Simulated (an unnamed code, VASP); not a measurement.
One calculation of ScPt, two programs

INCAR

```
PREC = Accurate
ENCUT = 520
EDIFF = 1E-8
ISMEAR = -1
SIGMA = 0.05
LREAL = F
LASPH = T
NELM = 100
ALGO = Normal
ISIF = 2
LWAVE = F
LCHARG = F
LEFG = T
NBANDS = 18
```

KPOINTS

```
regular mesh
0
Gamma
  10 10 10
```

POSCAR

```
ScPt
1.0
    3.2700000000      0.0327000000      0.0327000000
    0.0327000000      3.2700000000      0.0327000000
    0.0327000000      0.0327000000      3.2700000000
Sc Pt
1 1
Direct
    0.5000000000      0.5000000000      0.5000000000
    0.0000000000      0.0000000000      0.0000000000
```

Input for the unnamed code:

```yaml
crystal:
  lattice:
    - [3.27, 0.0327, 0.0327]
    - [0.0327, 3.27, 0.0327]
    - [0.0327, 0.0327, 3.27]
  atoms:
    - { symbol: Sc, position: [0.5, 0.5, 0.5] }
    - { symbol: Pt, position: [0.0, 0.0, 0.0] }
kpoints:
  mp_grid: { grid: [10, 10, 10] }
scf:
  occupations: { method: fermi_dirac, width: 0.05 }
hamiltonian:
  xc: lda
  pseudopotentials: { kind: paw }
output:
  forces: true
  stress: true
  eigenvalues: true
  efg: { contact_densities: true }
```

Change from the starting cell: equal xy, yz and zx shear strains of +2 %, PAW files.

Alike in both runs: task electric field gradients; functional LDA; k mesh 10 × 10 × 10; occupations fermi-dirac, width 0.05 eV; no spin polarisation.

```csv
,VASP,unnamed code
version,VASP 6.6.1,unnamed code
potentials or method,"VASP PAW LDA potentials, release 64 (Sc_sv, Pt)","PAW with the unnamed code's default frozen-core files, scalar-relativistic"
plane-wave cutoff (eV),520,420
valence electrons in the cell,21,29
```

```tsv
	VASP	unnamed code	unnamed code less VASP
pressure (GPa)	-4.7	-5.3	-0.61
traceless stress, the component that is largest in VASP (GPa)	-0.94	-0.91	+0.026
size of Vzz on the site where it differs most (V/Å²)	19.7	31.6	+11.84
```

LDA's correlation is that of Perdew and Zunger in VASP and of Perdew and Wang (1992) in the unnamed code. VASP's potentials hold 21 valence electrons a cell and the unnamed code's 29, so a difference there can come from the potentials and not from the codes.

Spin-orbit coupling is off throughout.

How long it took:

- unnamed code: 3.1 s of wall time on 1 thread of an Intel Xeon 6975P-C (Granite Rapids), started by `dft run input.yaml --threads 1 --pin off --max-ram 3072MiB --backend cpu --events-out ev --progress --plain --runs-dir out`.

Each run was timed once on a shared host, so it is rough. A run may also have computed things that aren't shown. The unnamed code was a development build.
